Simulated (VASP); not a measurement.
Here is a VASP 6.6.1 calculation.

Contents of INCAR:

```
ALGO = Normal
EDIFF = 1E-6
ENCUT = 500
GGA = PS
GGA_COMPAT = F
ISIF = 2
ISMEAR = -1
LASPH = T
LCHARG = F
LREAL = F
LWAVE = F
NBANDS = 14
NELM = 120
PREC = Accurate
SIGMA = 0.1
```

The input KPOINTS:

```
k-points
0
Gamma
  23 23 23
```

Contents of POSCAR:

```
Rh
1.0
    0.0000000000      1.8652857391      1.8652857391
    1.8652857391      0.0000000000      1.8652857391
    1.8652857391      1.8652857391      0.0000000000
Rh
1
Direct
    0.0000000000      0.0000000000      0.0000000000
```

Potentials or basis: VASP PAW PBE potentials, release 64 (Rh_pv).

Run with:

```console
$ cat potpaw_PBE.64/Rh_pv/POTCAR > POTCAR
$ mpirun -np 1 vasp_std > vasp.out
```

Problem. Estimate the pressure.

Solution. 13.2 GPa.

Problem. Estimate the band gap on the k mesh.

Solution. Zero (an odd number of electrons rules out a gap without spin polarisation).

Caveat: the cell stands under pressure; the PAW data sets were made with another functional, which shifts forces and pressure a little.

Cost: the PBEsol single point behind this took 49 s of wall time on one MPI rank of Intel Xeon 8481C. The host was shared with other jobs.
